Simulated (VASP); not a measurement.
# Ir2Ru3 (P6_3/mmc) in VASP: single point with PBE

Aim: the single point of Ir2Ru3 with PBE.

All numbers are computed with VASP 6.6.1; they aren't measurements. Logs are shortened: lines on timing, memory, paths and dates and some standing lists are left out, and cuts for length are marked.

### 1 The cell of the first run

The structure is hexagonal, space group P6_3/mmc (No. 194). The conventional cell has a = 2.736 Å, b = 2.736 Å, c = 21.692 Å, α = 90.00°, β = 90.00°, γ = 120.00°. Ru (site symmetry 3m) has 9 Ru at 2.62 to 2.74 Å and 3 Ir at 2.71 Å within 3.5 Å. Within 3.5 Å of Ru (site symmetry -6m2) lie 6 Ir at 2.69 Å and 6 Ru at 2.74 Å. Ir (site symmetry 3m) has 6 Ru at 2.69 to 2.71 Å and 6 Ir at 2.74 Å within 3.5 Å.

### 2 Single point, PBE

Input file INCAR:

```
ALGO = All ; EDIFF = 1E-6
ENCUT = 500 ; GGA = PE
GGA_COMPAT = False ; ISEARCH = 1
ISIF = 2 ; ISMEAR = 0
KPAR = 4 ; LASPH = True
LCHARG = True ; LREAL = False
LVHAR = True ; LWAVE = False
NBANDS = 71 ; NELM = 300
PREC = Accurate ; SIGMA = 0.2
```

Input file KPOINTS:

```
k-points
0
Gamma
  12 12 1
```

Input file POSCAR:

```
Ir2Ru3
1.0
    2.7355786765      0.0000000000      0.0000000000
   -1.3677893382      2.3690806279      0.0000000000
    0.0000000000      0.0000000000     21.6918206323
Ru Ir
6 4
Direct
    0.3333333333      0.6666666667      0.0482924351
    0.3333333333      0.6666666667      0.2500000000
    0.3333333333      0.6666666667      0.4517075649
    0.6666666667      0.3333333333      0.5482924351
    0.6666666667      0.3333333333      0.7500000000
    0.6666666667      0.3333333333      0.9517075649
    0.3333333333      0.6666666667      0.6495711979
    0.3333333333      0.6666666667      0.8504288021
    0.6666666667      0.3333333333      0.1495711979
    0.6666666667      0.3333333333      0.3504288021
```

Potentials or basis: VASP PAW PBE potentials, release 64 (Ru_pv, Ir).

The run is started by

```sh
$ cat potpaw_PBE.64/Ru_pv/POTCAR potpaw_PBE.64/Ir/POTCAR > POTCAR
$ mpirun -np 4 vasp_std > vasp.out
```

OUTCAR:

```text
EDIFF = 1E-6
   ENCUT = 500
   GGA = PE
   ISIF = 2
   ISMEAR = 0
   LASPH = True
   LREAL = False
   NELM = 300
   PREC = Accurate

 ion  position               nearest neighbor table
   1  0.333  0.667  0.048-   6 2.62   6 2.62   6 2.62   9 2.71   9 2.71   9 2.71
   2  0.333  0.667  0.250-   9 2.69  10 2.69   9 2.69  10 2.69   9 2.69  10 2.69
   3  0.333  0.667  0.452-   4 2.62   4 2.62   4 2.62  10 2.71  10 2.71  10 2.71
   4  0.667  0.333  0.548-   3 2.62   3 2.62   3 2.62   7 2.71   7 2.71   7 2.71
   5  0.667  0.333  0.750-   7 2.69   8 2.69   7 2.69   8 2.69   7 2.69   8 2.69
   6  0.667  0.333  0.952-   1 2.62   1 2.62   1 2.62   8 2.71   8 2.71   8 2.71
   7  0.333  0.667  0.650-   5 2.69   5 2.69   5 2.69   4 2.71   4 2.71   4 2.71
   8  0.333  0.667  0.850-   5 2.69   5 2.69   5 2.69   6 2.71   6 2.71   6 2.71
   9  0.667  0.333  0.150-   2 2.69   2 2.69   2 2.69   1 2.71   1 2.71   1 2.71
  10  0.667  0.333  0.350-   2 2.69   2 2.69   2 2.69   3 2.71   3 2.71   3 2.71

  LATTYP: Found a hexagonal cell.
 ALAT       =     2.7355786765
 C/A-ratio  =     7.9295181011

  Lattice vectors:

 A1 = (   2.7355786765,   0.0000000000,   0.0000000000)
 A2 = (  -1.3677893382,   2.3690806279,   0.0000000000)
 A3 = (   0.0000000000,   0.0000000000,  21.6918206323)

Analysis of symmetry for initial positions (statically):
=====================================================================
 Subroutine PRICEL returns:
 Original cell was already a primitive cell.

 Routine SETGRP: Setting up the symmetry group for a
 hexagonal supercell.

 Subroutine GETGRP returns: Found 24 space group operations
 (whereof 12 operations were pure point group operations)
 out of a pool of 24 trial point group operations.

The static configuration has the point symmetry D_3d.
 The point group associated with its full space group is D_6h.

Analysis of symmetry for dynamics (positions and initial velocities):
=====================================================================
 Subroutine PRICEL returns:
 Original cell was already a primitive cell.

 Routine SETGRP: Setting up the symmetry group for a
 hexagonal supercell.

 Subroutine GETGRP returns: Found 24 space group operations
 (whereof 12 operations were pure point group operations)
 out of a pool of 24 trial point group operations.

The dynamic configuration has the point symmetry D_3d.
 The point group associated with its full space group is D_6h.

 Subroutine INISYM returns: Found 24 space group operations
 (whereof 12 operations are pure point group operations),
 and found     1 'primitive' translations
[... 115 lines left out ...]
   PSTRESS=    0.0 pullay stress
   NELECT =     120.0000    total number of electrons
   NUPDOWN=      -1.0000    fix difference up-down
   EMIN   =  10.00;   EMAX   =-10.00  energy-range for DOS
   EFERMI =   0.00;   METHOD = LEGACY
   ISMEAR =     0;   SIGMA  =   0.20  broadening in eV -4-tet -1-fermi 0-gaus
   EFERMI_NEDOS =   21; number of points for ismear=-14 and -15
   IALGO  =     58    algorithm
   IMIX   =      4    mixing-type and parameters
     AMIX     =   0.40;   BMIX     =  1.00
     AMIX_MAG =   1.60;   BMIX_MAG =  1.00
  volume/ion in A,a.u.               =      14.06        94.87
  Fermi-wavevector in a.u.,A,eV,Ry     =   1.552960  2.934669 32.812957  2.411684
  Thomas-Fermi vector in A             =   2.657260
   LORBIT       =      0    0 simple, 1 ext, 2 COOP (PROOUT), +10 PAW based schemes
   GGA     = PE    functional components
   LHFCALC =     F    Hartree Fock is set to
   AEXX    =    0.0000 exact exchange contribution
   IVDW    =     0    specifies the selected vdW correction
   LEPSILON=     F    determine dielectric tensor
   LRPA    =     F    only Hartree local field effects (RPA)
 non-spin polarized calculation
 Gauss-broadening in eV      SIGMA  =   0.20
  energy-cutoff  :      500.00
  volume of cell :      140.58
 maximum number of plane-waves:      3621
 NGX is ok and might be reduce to    20

 number of electron     120.0000002 magnetization

 Free energy of the ion-electron system (eV)
  ---------------------------------------------------
  ext. energy  EPLUGINS =         0.00000000
  ---------------------------------------------------
  free energy    TOTEN  =       -91.24539835 eV

  energy without entropy =      -91.07977835  energy(sigma->0) =      -91.16258835

 E-fermi :  11.6567     XC(G=0): -13.9551

 val. band max:       11.6200262544   @ k =   0.3333   0.2500   0.0000
 cond. band min:      11.7018307372   @ k =   0.1667   0.0833   0.0000
 fundamental gap:      0.0818044827
 Fermi energy:        11.6566976645

 k-point     1 :       0.0000    0.0000    0.0000
  band No.  band energies     occupation
      1     -31.9362      2.00000
      2     -31.9360      2.00000
      3     -31.6563      2.00000
      4     -31.6560      2.00000
      5     -31.3290      2.00000
      6     -31.3289      2.00000
[... 1395 lines left out ...]
     70      16.6850      0.00000
     71      17.6737      0.00000

------------------------ aborting loop because EDIFF is reached ----------------------------------------

  FORCE on cell =-STRESS in cart. coord.  units (eV):
  Direction    XX          YY          ZZ          XY          YZ          ZX
  --------------------------------------------------------------------------------------
  -------------------------------------------------------------------------------------
  Total        0.4929447      0.4929447     -0.2551319      0.0000000      0.0000000     -0.0000000
  in kB        5.6180261      5.6180261     -2.9077051      0.0000000      0.0000000     -0.0000000
  external PRESSURE =       2.7761157 kB  Pullay stress =       0.0000000 kB

 VOLUME and BASIS-vectors are now :
 -----------------------------------------------------------------------------
  energy-cutoff  :      500.00
  volume of cell :      140.58
      direct lattice vectors                 reciprocal lattice vectors
     2.735578676  0.000000000  0.000000000     0.365553369  0.211052336  0.000000000
    -1.367789338  2.369080628  0.000000000     0.000000000  0.422104671  0.000000000
     0.000000000  0.000000000 21.691820632     0.000000000  0.000000000  0.046100326

 POSITION                                       TOTAL-FORCE (eV/Angst)
 -----------------------------------------------------------------------------------
     -0.00000      1.57939      1.04755         0.000000     -0.000000     -0.061318
     -0.00000      1.57939      5.42296         0.000000     -0.000000      0.000000
     -0.00000      1.57939      9.79836        -0.000000      0.000000      0.061318
      1.36779      0.78969     11.89346         0.000000      0.000000     -0.061318
      1.36779      0.78969     16.26887        -0.000000      0.000000      0.000000
      1.36779      0.78969     20.64427        -0.000000     -0.000000      0.061318
     -0.00000      1.57939     14.09038        -0.000000     -0.000000      0.029067
     -0.00000      1.57939     18.44735         0.000000     -0.000000     -0.029067
      1.36779      0.78969      3.24447        -0.000000     -0.000000      0.029067
      1.36779      0.78969      7.60144        -0.000000     -0.000000     -0.029067
 -----------------------------------------------------------------------------------
    total drift:                               -0.000000      0.000000     -0.000000

  FREE ENERGIE OF THE ION-ELECTRON SYSTEM (eV)
  ---------------------------------------------------
  free  energy   TOTEN  =       -91.2453983511 eV

  energy  without entropy=      -91.0797817091  energy(sigma->0) =      -91.16259003
```

stdout:

```text
POSCAR found type information on POSCAR RuIr
 POSCAR found :  2 types and      10 ions
 scaLAPACK will be used
 LDA part: xc-table for (Slater+PW92), standard interpolation
 POSCAR, INCAR and KPOINTS ok, starting setup
 FFT: planning ... GRIDC
[... 99 lines left out ...]
 gam= 0.668 trial= 0.201  step=  0.3523 mean=  0.2009
 gam= 0.736 g(H,U,f)=  0.379E-03 0.149E-03 0.109E-04 ort(H,U,f) = 0.761E-04-0.718E-04-0.657E-05
 gam= 0.736 trial= 0.216  step=  0.1813 mean=  0.2161
 gam= 2.096 g(H,U,f)=  0.411E-03 0.676E-03 0.430E-04 ort(H,U,f) = 0.259E-03-0.249E-03-0.145E-04
 gam= 2.096 trial= 0.213  step=  0.1638 mean=  0.2126
 gam= 0.289 g(H,U,f)=  0.295E-03 0.301E-04 0.196E-05 ort(H,U,f) = 0.907E-04-0.965E-04-0.669E-05
 gam= 0.289 trial= 0.208  step=  0.5934 mean=  0.2077
 gam= 0.5
```

Run time: 6.7 min. Hardware: 4 MPI ranks of Intel Xeon Platinum 8259CL at 2.50GHz (Skylake/Cascade Lake), shared host; peak memory 0.47 GiB.

What came out:

```yaml
Free_energy: -91.2454 eV
Pressure: 0.3 GPa
Largest_force: 0.061 eV/Å
Band_gap_on_the_k_mesh: zero (bands 60 and 61 overlap by 2.45 eV)
```

Forces on the atoms (eV/Å):
```
Ru   0.000  0.000 -0.061
Ru   0.000  0.000  0.000
Ru   0.000  0.000  0.061
Ru   0.000  0.000 -0.061
Ru   0.000  0.000  0.000
Ru   0.000  0.000  0.061
Ir   0.000  0.000  0.029
Ir   0.000  0.000 -0.029
Ir   0.000  0.000  0.029
Ir   0.000  0.000 -0.029
```

Stress tensor (GPa, compression positive):
```
 0.56  0.00  0.00
 0.00  0.56  0.00
 0.00  0.00 -0.29
```

Caveat: spin-orbit coupling is left out, which moves the levels of the heavy elements.

The gap in the log of VASP goes by the Fermi energy; the results here count the filled bands.